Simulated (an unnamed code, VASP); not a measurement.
**Ta2Si2O: VASP beside the unnamed code**

```xyz
5
Lattice="4.0081 0.0000 0.0000 -2.0041 3.4711 0.0000 0.0000 0.0000 6.6613" Properties=species:S:1:pos:R:3 pbc="T T T"
Ta    0.0000    0.0000    4.7283
Ta    0.0000    0.0000    1.9330
Si    0.0000    2.3141    3.3307
Si    2.0041    1.1570    3.3307
O     0.0000    0.0000    0.0000
```

Alike in both runs: functional PBE; k mesh 12 × 12 × 6; occupations gaussian, width 0.1 eV; no spin polarisation.

The unnamed code relaxed the structure, and its values are those at the end. VASP's run is a single point on that final structure, the one shown.

|  | VASP | unnamed code |
| --- | --- | --- |
| version | VASP 6.6.1 | unnamed code |
| potentials or method | VASP PAW PBE potentials, release 64 (Ta_sv_GW, Si, O) | scalar-relativistic, plane waves, PAW |
| plane-wave cutoff (eV) | 700 | 420 |
| valence electrons in the cell | 40 | 40 |

```csv
,VASP,unnamed code,unnamed code less VASP
gap on the k mesh at the Fermi level (eV),none,none,-
pressure (GPa),-0.1,0.0,+0.10
rms of the force components (eV/Å),0.012,0.000,-0.0121
```

A gap of «none» marks a metal or a gap that the smearing closes.

Neither program's run includes spin-orbit coupling.

How long it took:

|  | VASP | unnamed code |
| --- | --- | --- |
| wall time | not given | 37 s |
| run on | 1 core | 1 thread |
| processor | AMD EPYC 9R45 (Zen 5) | Intel Xeon 6975P-C (Granite Rapids) |
| launch command | `mpirun -np 1 vasp_std > vasp.out` | `dft run input.yaml --threads 1 --pin off --max-ram 2560MiB --backend cpu --events-out ev --progress --plain --runs-dir out` |

Each time is that of a single run on a shared host, so it is rough. The unnamed code's time covers its whole relaxation, of 6 steps. The unnamed code was a development build.
